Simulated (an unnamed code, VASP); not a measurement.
**Two plane-wave programs on SnPb3S4**

```
Sn Pb S
1.0
     4.22224   -5.97146    0.00000
     4.22224    5.97146    0.00000
     0.00000    0.00000    4.22276
Sn Pb S
1 3 4
Direct
  0.50000 0.50000 0.50000
  0.00000 0.50000 0.00000
  0.50000 0.00000 0.00000
  0.00000 0.00000 0.50000
  0.25534 0.25534 0.00000
  0.74466 0.74466 0.00000
  0.25272 0.74728 0.50000
  0.74728 0.25272 0.50000
```

Alike in both runs: functional PBE; k mesh 6 × 6 × 10; occupations gaussian, width 0.1 eV; no spin polarisation.

The unnamed code relaxed the structure, and its values are those at the end. VASP's run is a single point on that final structure, the one shown.

|  | VASP | unnamed code |
| --- | --- | --- |
| version | VASP 6.6.1 | unnamed code |
| potentials or method | VASP PAW PBE potentials, release 64 (Sn_d, Pb_d, S) | scalar-relativistic, plane waves, PAW |
| plane-wave cutoff (eV) | 500 | 420 |
| valence electrons in the cell | 80 | 80 |

|  | VASP | unnamed code | unnamed code less VASP |
| --- | --- | --- | --- |
| gap on the k mesh at the Fermi level (eV) | 0.04 | 0.04 | -0.003 |
| least direct gap on the mesh (eV) | 0.04 | 0.04 | -0.003 |
| pressure (GPa) | -0.1 | 0.0 | +0.07 |

With one functional, cell and mesh, what is left measures potentials, basis and numerics.

Neither program's run includes spin-orbit coupling.

Run times:

- unnamed code: 96 s of wall time on 1 thread of an Arm Neoverse V2, started by `dft run input.yaml --threads 1 --pin off --max-ram 2560MiB --backend cpu --events-out ev --progress --plain --runs-dir out`.

Each time is that of a single run on a shared host, so it is rough. The unnamed code's time covers its whole relaxation, of 2 steps. The unnamed code was a development build.
